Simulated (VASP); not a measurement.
Wanted: the native input for a VASP 6.6.1 run.

```
Task                   : single point
Functional             : PBE
Potentials or basis    : VASP PAW PBE potentials, release 64 (Mn_pv, S)
Cutoff                 : 500 eV
k mesh                 : 16 × 16 × 16
Occupations            : gaussian, width 0.1 eV
Spin                   : no spin polarisation
Dipole correction      : no
Further INCAR settings : ALGO = Normal; EDIFF = 1e-06; NBANDS = 16
```

The structure of MnS lies in POSCAR:

```
MnS
1.0
    0.0000000000      2.2389432955      2.2389432955
    2.2389432955      0.0000000000      2.2389432955
    2.2389432955      2.2389432955      0.0000000000
Mn S
1 1
Direct
    0.0000000000      0.0000000000      0.0000000000
    0.5000000000      0.5000000000      0.5000000000
```

The input as run:

INCAR

```
SYSTEM = MnS
PREC = Accurate
ENCUT = 500
EDIFF = 1E-6
ISMEAR = 0
SIGMA = 0.1
LREAL = .False.
LASPH = .True.
NELM = 120
ALGO = Normal
ISIF = 2
LWAVE = .False.
LCHARG = .True.
GGA = PE
LELF = .True.
LVHAR = .True.
NBANDS = 16
GGA_COMPAT = .False.
```

KPOINTS

```
Automatic mesh
0
Gamma
  16 16 16
  0 0 0
```

Potentials or basis: VASP PAW PBE potentials, release 64 (Mn_pv, S).

Launch:

```bash
$ cat potpaw_PBE.64/Mn_pv/POTCAR potpaw_PBE.64/S/POTCAR > POTCAR
$ mpirun -np 1 vasp_std > vasp.out
```

Results of the run:

```yaml
Pressure: 30.0 GPa
Band_gap_on_the_k_mesh: zero (an odd number of electrons rules out a gap without spin polarisation)
```

Caveat: the cell stands under pressure; an odd number of electrons without spin polarisation forces a metal; a magnetic or distorted state may lie lower; the run has no spin polarisation; semilocal functionals often make such compounds metallic where correlation or magnetic order opens a gap, which also shifts bond lengths.

It took 27 s on 1 thread of Intel Xeon 8481C, with other jobs on the host, peak memory 0.17 GiB.
